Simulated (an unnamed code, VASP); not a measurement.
# One calculation of ZrO2, two programs

Contents of POSCAR:

```
ZrO2
1.0
    0.0000000000      2.5447179886      2.6210595283
    2.5447179886      0.0000000000      2.6210595283
    2.5447179886      2.5447179886      0.0000000000
Zr O
1 2
Direct
    0.0000000000      0.0000000000      0.0000000000
    0.2500000000      0.2500000000      0.2500000000
    0.7500000000      0.7500000000      0.7500000000
```

File INCAR.step1:

```
SYSTEM = ZrO2
ALGO = Normal
EDIFF = 1E-5
ENCUT = 660
GGA = PE
GGA_COMPAT = .FALSE.
ISMEAR = 0
LASPH = .TRUE.
LCHARG = .FALSE.
LREAL = .FALSE.
LWAVE = .TRUE.
NBANDS = 19
NELM = 120
PREC = Accurate
SIGMA = 0.05
```

INCAR.step2

```
SYSTEM = ZrO2
ALGO = Normal
EDIFF = 1E-6
ENCUT = 660
GGA_COMPAT = .FALSE.
ISIF = 2
ISMEAR = 0
ISTART = 1
LASPH = .TRUE.
LCHARG = .FALSE.
LMIXTAU = .TRUE.
LREAL = .FALSE.
LWAVE = .FALSE.
METAGGA = R2SCAN
NBANDS = 19
NELM = 120
PREC = Accurate
SIGMA = 0.05
```

KPOINTS

```
k-points
0
G
  8 8 8
  0 0 0
```

Input for the unnamed code:

```yaml
crystal:
  lattice:
    - [0.0, 2.5447179886, 2.6210595283]
    - [2.5447179886, 0.0, 2.6210595283]
    - [2.5447179886, 2.5447179886, 0.0]
  atoms:
    - { symbol: Zr, position: [0.0, 0.0, 0.0] }
    - { symbol: O, position: [0.25, 0.25, 0.25] }
    - { symbol: O, position: [0.75, 0.75, 0.75] }
basis:
  ecutwfc: 500
kpoints:
  mp_grid: { grid: [8, 8, 8] }
hamiltonian:
  xc: r2scan
scf:
  occupations: { method: gaussian, width: 0.05 }
output:
  forces: true
  stress: true
  eigenvalues: true
```

Change from the starting cell: strain +0.000 along x and y, +0.030 along z, atoms carried along.

Alike in both runs: task single point; functional r2SCAN; k mesh 8 × 8 × 8; occupations gaussian, width 0.05 eV; no spin polarisation.

```csv
,VASP,unnamed code
version,VASP 6.6.1,unnamed code
potentials or method,"VASP PAW PBE potentials, release 64 (Zr_sv, O), cutoff 660 eV","scalar-relativistic, plane waves, PAW"
valence electrons in the cell,24,24
```

|  | VASP | unnamed code | unnamed code less VASP |
| --- | --- | --- | --- |
| gap on the k mesh at the Fermi level (eV) | 3.51 | 3.53 | +0.011 |
| least direct gap on the mesh (eV) | 4.01 | 4.02 | +0.011 |
| pressure (GPa) | -7.1 | -7.1 | +0.03 |
| traceless stress, the component that is largest in VASP (GPa) | -8.78 | -8.79 | -0.010 |

VASP's potentials were made for PBE, not for r2SCAN.

Cost of the runs:

- unnamed code: 5.2 s of wall time on 2 threads of an Intel Xeon at 2.5 GHz (Skylake/Cascade Lake), started by `dft run input.yaml --threads 2 --pin off --max-ram 5120MiB --backend cpu --events-out ev --progress --plain --runs-dir out`.

Each time is that of a single run on a shared host, so it is rough. A run may also have computed things that aren't shown. The unnamed code was a development build. These times show the scale of the cost.
